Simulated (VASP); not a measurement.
A run of VASP 6.6.1 is set up as follows.

INCAR

```
SYSTEM = CdI2
ALGO = Normal
EDIFF = 1E-6
ENCUT = 500
GGA = PS
GGA_COMPAT = .False.
ISIF = 2
ISMEAR = 0
LASPH = .True.
LCHARG = .False.
LREAL = .False.
LWAVE = .False.
NBANDS = 20
NELM = 120
PREC = Accurate
SIGMA = 0.01
```

File KPOINTS:

```
k-points
0
Gamma
  6 6 4
  0 0 0
```

Contents of POSCAR:

```
CdI2
1.0
    4.2417115631      0.0000000000      0.0000000000
   -2.1208557816      3.6734299692      0.0000000000
    0.0000000000      0.0000000000      6.9532867174
Cd I
1 2
Direct
    0.0000000000      0.0000000000      0.0000000000
    0.3333333333      0.6666666667      0.2436825979
    0.6666666667      0.3333333333      0.7563174021
```

Potentials or basis: VASP PAW PBE potentials, release 64 (Cd, I).

Launch:

```bash
$ cat potpaw_PBE.64/Cd/POTCAR potpaw_PBE.64/I/POTCAR > POTCAR
$ mpirun -np 1 vasp_std > vasp.out
```

**Question.** Predict the largest force.

**Answer.** 0.026 eV/Å.

**Question.** Estimate the band gap on the k mesh.

**Answer.** 2.35 eV (least direct gap 2.55 eV).

**Question.** Estimate the pressure.

**Answer.** 0.0 GPa.

Stress tensor (GPa, compression positive):
```
-0.11  0.00  0.00
 0.00 -0.11  0.00
 0.00  0.00  0.10
```

Caveat: the cell differs from its parent crystal (in-plane strain +0.005, then relaxed in part); the PAW data sets were made with another functional, which shifts forces and pressure a little; spin-orbit coupling is left out, which moves the levels of the heavy elements; this functional lacks dispersion, which binds layers or chains, so the pressure and a relaxed spacing across them are unreliable. A k mesh can miss the band edges.

Run time: the PBEsol single point behind this (3 atoms in its input) took 55 s of wall time on one MPI rank of Intel Xeon 8259CL. The host was shared with other jobs, which can slow a run.
